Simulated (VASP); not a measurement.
SnMo: single point with PBE

SnMo:

```
CELL_PARAMETERS angstrom
0.00000 2.98669 2.98669
2.98669 0.00000 2.98669
2.98669 2.98669 0.00000
ATOMIC_POSITIONS crystal
Sn 0.00000 0.00000 0.00000
Mo 0.50000 0.50000 0.50000
```

The cell was generated, and may not be a known phase.

| Property | Result |
| --- | --- |
| Program | VASP 6.6.1 |
| Task | single point |
| Functional | PBE |
| Potentials or basis | VASP PAW PBE potentials, release 64 (Sn_d, Mo_sv) |
| Cutoff | 500 eV |
| k mesh | 6 × 6 × 6 |
| Occupations | gaussian, width 0.1 eV |
| Spin | no spin polarisation |
| Dipole correction | no |
| Further INCAR settings | ALGO = Normal; EDIFF = 1e-06; NBANDS = 21 |

```
Pressure               : -16.3 GPa
Band gap on the k mesh : zero (bands 14 and 15 overlap by 0.91 eV)
```

Levels at points of the mesh, in eV from the Fermi level:
```tsv
k point	band 12	band 13	band 14	band 15	band 16	band 17
(0.00, 0.00, 0.00)	-0.71	-0.71	-0.45	-0.45	2.60	2.60
(0.50, 0.00, 0.00)	-2.05	-2.05	0.11	0.11	0.63	4.60
(0.50, 0.50, 0.00)	-1.54	-0.05	0.21	0.21	0.42	0.42
```

It took 20 s on 1 thread of Intel Xeon 8481C, with other jobs on the host, peak memory 0.18 GiB.

Caveat: the cell stands under tension; spin-orbit coupling is left out, which moves the levels of the heavy elements.
